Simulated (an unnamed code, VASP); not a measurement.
## F: VASP beside the unnamed code

INCAR

```
PREC     = Accurate       # precision mode
ENCUT    = 520            # plane-wave cutoff, eV
EDIFF    = 1E-7           # SCF threshold, eV
ISMEAR   = 0              # smearing method
SIGMA    = 0.02           # smearing width, eV
LREAL    = False          # projectors in reciprocal space
LASPH    = True           # aspherical terms in the spheres
NELM     = 60             # most SCF steps
ALGO     = Normal         # electronic algorithm
ISIF     = 2              # what is computed and relaxed
LWAVE    = False          # write WAVECAR
LCHARG   = False          # write CHGCAR
GGA      = PE             # functional
NBANDS   = 22             # bands
```

File KPOINTS:

```
Automatic mesh
0
Gamma
  14 14 6
```

POSCAR

```
F
1.0
    2.7500000000     -1.6400000000      0.0000000000
    2.7500000000      1.6400000000      0.0000000000
   -1.5347200000      0.0000000000      7.1163900000
F
4
Direct
    0.9680000000      0.6020000000      0.0997000000
    0.3980000000      0.0320000000      0.4003000000
    0.0320000000      0.3980000000      0.9003000000
    0.6020000000      0.9680000000      0.5997000000
```

Input for the unnamed code:

```yaml
crystal:
  lattice:
    - [2.75, -1.64, 0.0]
    - [2.75, 1.64, 0.0]
    - [-1.53472, 0.0, 7.11639]
  atoms:
    - { symbol: F, position: [0.968, 0.602, 0.0997] }
    - { symbol: F, position: [0.398, 0.032, 0.4003] }
    - { symbol: F, position: [0.032, 0.398, 0.9003] }
    - { symbol: F, position: [0.602, 0.968, 0.5997] }
basis:
  ecutwfc: 420
kpoints:
  mp_grid: { grid: [14, 14, 6] }
hamiltonian:
  xc: pbe
scf:
  occupations: { method: gaussian, width: 0.02 }
output:
  forces: true
  stress: true
  eigenvalues: true
```

Alike in both runs: task single point; functional PBE; k mesh 14 × 14 × 6; occupations gaussian, width 0.02 eV; no spin polarisation.

|  | VASP | unnamed code |
| --- | --- | --- |
| version | VASP 6.6.1 | unnamed code |
| potentials or method | VASP PAW PBE potentials, release 64 (F) | scalar-relativistic, plane waves, PAW |
| plane-wave cutoff (eV) | 520 | 420 |
| valence electrons in the cell | 28 | 28 |

```tsv
	VASP	unnamed code	unnamed code less VASP
gap on the k mesh at the Fermi level (eV)	1.92	1.98	+0.053
least direct gap on the mesh (eV)	1.92	1.98	+0.053
pressure (GPa)	-4.0	-4.1	-0.10
traceless stress, the component that is largest in VASP (GPa)	-7.44	-8.58	-1.132
rms of the force components (eV/Å)	0.961	1.110	+0.1488
```

Atom by atom the forces differ by 0.149 eV/Å (rms over components). With one functional, cell and mesh, what is left measures potentials, basis and numerics.
